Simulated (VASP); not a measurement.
# Mg (I4/mmm) in VASP: further runs

Mg is run at these levels: PBEsol; tasks: single point.

Everything below comes from runs of VASP 6.6.1. Logs are shortened: lines on timing, memory, paths and dates and some standing lists are left out, and cuts for length are marked.

## Step 1: The cell of the first run

It takes space group I4/mmm (No. 139, tetragonal). Conventional cell: a = 3.644 Å, b = 3.644 Å, c = 3.396 Å, α = 90.00°, β = 90.00°, γ = 90.00°. Mg (site symmetry 4/mmm) has 14 Mg at 3.09 to 3.64 Å within 4.1 Å.

## Step 2: Single point, PBEsol

Contents of INCAR:

```
  ALGO = Fast
  EDIFF = 1E-7
  ENCUT = 520
  GGA = PS
  ISIF = 2
  ISMEAR = 0
  LASPH = True
  LCHARG = False
  LREAL = False
  LWAVE = False
  NBANDS = 7
  NELM = 100
  PREC = Accurate
  SIGMA = 0.15
```

Contents of KPOINTS:

```
k-points
0
Gamma
  18 18 18
```

Contents of POSCAR:

```
Mg
1.0
   -1.8219578674      1.8219578674      1.6980524727
    1.8219578674     -1.8219578674      1.6980524727
    1.8219578674      1.8219578674     -1.6980524727
Mg
1
Direct
    0.0000000000      0.0000000000      0.0000000000
```

Potentials or basis: VASP PAW PBE potentials, release 64 (Mg).

On the command line:

```
$ cat potpaw_PBE.64/Mg/POTCAR > POTCAR
$ mpirun -np 1 vasp_std > vasp.out
```

OUTCAR:

```text
EDIFF = 1E-7
   ENCUT = 520
   GGA = PS
   ISIF = 2
   ISMEAR = 0
   LASPH = True
   LREAL = False
   NELM = 100
   PREC = Accurate

 ion  position               nearest neighbor table
   1  0.000  0.000  0.000-

  LATTYP: Found a body centered tetragonal cell.
 ALAT       =     3.6439157348
 C/A-ratio  =     0.9319932711

  Lattice vectors:

 A1 = (  -1.8219578674,   1.8219578674,   1.6980524727)
 A2 = (   1.8219578674,  -1.8219578674,   1.6980524727)
 A3 = (   1.8219578674,   1.8219578674,  -1.6980524727)

Analysis of symmetry for initial positions (statically):
=====================================================================
 Subroutine PRICEL returns:
 Original cell was already a primitive cell.

 Routine SETGRP: Setting up the symmetry group for a
 body centered tetragonal supercell.

 Subroutine GETGRP returns: Found 16 space group operations
 (whereof 16 operations were pure point group operations)
 out of a pool of 16 trial point group operations.

The static configuration has the point symmetry D_4h.

Analysis of symmetry for dynamics (positions and initial velocities):
=====================================================================
 Subroutine PRICEL returns:
 Original cell was already a primitive cell.

 Routine SETGRP: Setting up the symmetry group for a
 body centered tetragonal supercell.

 Subroutine GETGRP returns: Found 16 space group operations
 (whereof 16 operations were pure point group operations)
 out of a pool of 16 trial point group operations.

The dynamic configuration has the point symmetry D_4h.

 Subroutine INISYM returns: Found 16 space group operations
 (whereof 16 operations are pure point group operations),
 and found     1 'primitive' translations

----------------------------------------------------------------------------------------

                                     Primitive cell

  volume of cell :      22.5469

  direct lattice vectors                    reciprocal lattice vectors
    -1.821957867  1.821957867  1.698052473     0.000000000  0.274430056  0.294454976
     1.821957867 -1.821957867  1.698052473     0.274430056  0.000000000  0.294454976
     1.821957867  1.821957867 -1.698052473     0.274430056  0.274430056  0.000000000

  length of vectors
     3.085845612  3.085845612  3.085845612     0.402511601  0.402511601  0.388102707
[... 78 lines left out ...]
   NELM   =    100;   NELMIN=  2; NELMDL= -5     # of ELM steps
   EDIFF  = 0.1E-06   stopping-criterion for ELM
   LREAL  =      F    real-space projection
   EDIFFG = 0.1E-05   stopping-criterion for IOM
   NSW    =      0    number of steps for IOM
   IBRION =     -1    ionic relax: 0-MD 1-quasi-New 2-CG
   NFREE  =      0    steps in history (QN), initial steepest desc. (CG)
   ISIF   =      2    stress and relaxation
   ISYM   =      2    0-nonsym 1-usesym 2-fastsym
   POTIM  = 0.5000    time-step for ionic-motion
   TEBEG  =    0.0;   TEEND  =   0.0 temperature during run
   PSTRESS=    0.0 pullay stress
   NELECT =       2.0000    total number of electrons
   NUPDOWN=      -1.0000    fix difference up-down
   EMIN   =  10.00;   EMAX   =-10.00  energy-range for DOS
   EFERMI =   0.00;   METHOD = LEGACY
   ISMEAR =     0;   SIGMA  =   0.15  broadening in eV -4-tet -1-fermi 0-gaus
   EFERMI_NEDOS =   21; number of points for ismear=-14 and -15
   IALGO  =     68    algorithm
   IMIX   =      4    mixing-type and parameters
     AMIX     =   0.40;   BMIX     =  1.00
     AMIX_MAG =   1.60;   BMIX_MAG =  1.00
  volume/ion in A,a.u.               =      22.55       152.15
  Fermi-wavevector in a.u.,A,eV,Ry     =   0.730111  1.379710  7.252750  0.533062
  Thomas-Fermi vector in A             =   1.822000
   LORBIT       =      0    0 simple, 1 ext, 2 COOP (PROOUT), +10 PAW based schemes
   GGA     = PS    functional components
   LHFCALC =     F    Hartree Fock is set to
   AEXX    =    0.0000 exact exchange contribution
   IVDW    =     0    specifies the selected vdW correction
   LEPSILON=     F    determine dielectric tensor
   LRPA    =     F    only Hartree local field effects (RPA)
 non-spin polarized calculation
 RMM-DIIS sequential band-by-band and
 Gauss-broadening in eV      SIGMA  =   0.15
  energy-cutoff  :      520.00
  volume of cell :       22.55
 maximum number of plane-waves:       619
   NGX = 11   NGY = 11   NGZ = 11

 number of electron       2.0000000 magnetization

 Free energy of the ion-electron system (eV)
  ---------------------------------------------------
  ext. energy  EPLUGINS =         0.00000000
  ---------------------------------------------------
  free energy    TOTEN  =        -1.69672324 eV

  energy without entropy =       -1.69131642  energy(sigma->0) =       -1.69401983

 E-fermi :   2.6967     XC(G=0):  -8.5929

 val. band max:        2.6894784984   @ k =  -0.4444  -0.4444   0.1667
 cond. band min:       2.7063563762   @ k =  -0.1111   0.5000   0.0556
 fundamental gap:      0.0168778778
 Fermi energy:         2.6966656328

 k-point     1 :       0.0000    0.0000    0.0000
  band No.  band energies     occupation
      1      -4.3179      2.00000
      2      14.9074      0.00000
      3      16.3621      0.00000
      4      16.3621      0.00000
      5      17.0762      0.00000
      6      17.3627      0.00000
      7      17.3627      0.00000
[... 221 lines left out ...]
 k-point    24 :      -0.2222    0.0556    0.0000
  band No.  band energies     occupation
      1      -3.3625      2.00000
      2      10.6500      0.00000
      3      11.8300      0.00000
      4      13.9341      0.00000
      5      14.7037      0.00000
      6      16.9846      0.00000
      7      18.9038      0.00000

 [... further k-points ...]

------------------------ aborting loop because EDIFF is reached ----------------------------------------

  FORCE on cell =-STRESS in cart. coord.  units (eV):
  Direction    XX          YY          ZZ          XY          YZ          ZX
  --------------------------------------------------------------------------------------
  -------------------------------------------------------------------------------------
  Total       -0.0277477     -0.0277477      0.0106093      0.0000000      0.0000000      0.0000000
  in kB       -1.9717431     -1.9717431      0.7538920      0.0000000      0.0000000      0.0000000
  external PRESSURE =      -1.0631980 kB  Pullay stress =       0.0000000 kB

 VOLUME and BASIS-vectors are now :
 -----------------------------------------------------------------------------
  energy-cutoff  :      520.00
  volume of cell :       22.55
      direct lattice vectors                 reciprocal lattice vectors
    -1.821957867  1.821957867  1.698052473     0.000000000  0.274430056  0.294454976
     1.821957867 -1.821957867  1.698052473     0.274430056  0.000000000  0.294454976
     1.821957867  1.821957867 -1.698052473     0.274430056  0.274430056  0.000000000

 POSITION                                       TOTAL-FORCE (eV/Angst)
 -----------------------------------------------------------------------------------
      0.00000      0.00000      0.00000         0.000000     -0.000000      0.000000
 -----------------------------------------------------------------------------------
    total drift:                                0.000000      0.000000      0.000000

  FREE ENERGIE OF THE ION-ELECTRON SYSTEM (eV)
  ---------------------------------------------------
  free  energy   TOTEN  =        -1.6967232398 eV

  energy  without entropy=       -1.6913164195  energy(sigma->0) =       -1.69401983
```

OSZICAR:

```text
N       E                     dE             d eps       ncg     rms          rms(c)
DAV:   1    -0.102599230442E+01   -0.10260E+01   -0.78744E+02  7266   0.193E+02
DAV:   2    -0.170560888537E+01   -0.67962E+00   -0.65218E+00  8715   0.112E+01
DAV:   3    -0.170819827520E+01   -0.25894E-02   -0.25887E-02  8666   0.798E-01
DAV:   4    -0.170820307916E+01   -0.48040E-05   -0.48037E-05  9520   0.251E-02
DAV:   5    -0.170820309292E+01   -0.13767E-07   -0.13982E-07  8694   0.919E-04    0.681E-01
RMM:   6    -0.170209617297E+01    0.61069E-02   -0.25914E-04  6722   0.102E-01    0.433E-01
RMM:   7    -0.169671351007E+01    0.53827E-02   -0.11684E-03  7315   0.203E-01    0.227E-02
RMM:   8    -0.169672307087E+01   -0.95608E-05   -0.48861E-05  7218   0.436E-02    0.527E-03
RMM:   9    -0.169672324445E+01   -0.17358E-06   -0.30516E-06  7384   0.105E-02    0.457E-04
RMM:  10    -0.169672323977E+01    0.46769E-08   -0.36843E-07  7587   0.328E-03
   1 F= -.16967232E+01 E0= -.16940198E+01  d E =-.540682E-02
```

It took 62 s on 1 thread of Oxide Virtual Turin-like, shared host; peak memory 0.17 GiB.

Results:

| Quantity | Value |
| --- | --- |
| Free energy | -1.6967 eV |
| Pressure | -0.1 GPa |
| Band gap on the k mesh | zero (bands 1 and 2 overlap by 4.60 eV) |

Levels at points of the mesh, in eV from the Fermi level:
```tsv
k point	band 1	band 2	band 3	band 4	band 5	band 6
(0.00, 0.00, 0.00)	-7.01	12.21	13.67	13.67	14.38	14.67
(0.50, 0.00, 0.00)	-1.39	-0.72	8.30	9.10	9.89	11.47
(0.50, 0.50, 0.00)	-1.71	-1.23	9.57	10.32	11.27	12.03
(0.50, 0.50, 0.50)	3.37	3.37	3.68	4.19	5.07	7.94
```

Caveat: the PAW data sets were made with another functional, which shifts forces and pressure a little.

## Step 3: Single point, PBEsol

Contents of INCAR:

```
SYSTEM = Mg
ALGO = Fast
EDIFF = 1E-7
ENCUT = 520
GGA = PS
ISIF = 2
ISMEAR = 0
LASPH = .TRUE.
LCHARG = .FALSE.
LREAL = .FALSE.
LWAVE = .FALSE.
NBANDS = 7
NELM = 80
PREC = Accurate
SIGMA = 0.15
```

Contents of KPOINTS:

```
k-points
0
G
  20 20 20
  0 0 0
```

POSCAR is that of step 2.

Potentials or basis: VASP PAW PBE potentials, release 64 (Mg).

On the command line:

```
$ cat potpaw_PBE.64/Mg/POTCAR > POTCAR
$ mpirun -np 1 vasp_std > vasp.out
```

It took 49 s on 1 thread of Oxide Virtual Turin-like, shared host; peak memory 0.19 GiB.

Results (log left out):

| Property | Result |
| --- | --- |
| Free energy | -1.6984 eV |
| Pressure | -0.1 GPa |
| Band gap on the k mesh | zero (bands 1 and 2 overlap by 4.60 eV) |

Stress tensor (GPa, compression positive):
```
-0.12  0.00  0.00
 0.00 -0.12  0.00
 0.00  0.00  0.00
```

Levels at points of the mesh, in eV from the Fermi level:
```csv
k point,band 1,band 2,band 3,band 4,band 5
"(0.00, 0.00, 0.00)",-7.05,12.18,13.64,13.64,14.35
"(0.50, 0.00, 0.00)",-1.42,-0.75,8.27,9.07,9.86
"(0.50, 0.50, 0.00)",-1.74,-1.26,9.54,10.29,11.24
"(0.50, 0.50, 0.50)",3.34,3.34,3.64,4.16,5.04
```

Caveat: the PAW data sets were made with another functional, which shifts forces and pressure a little.
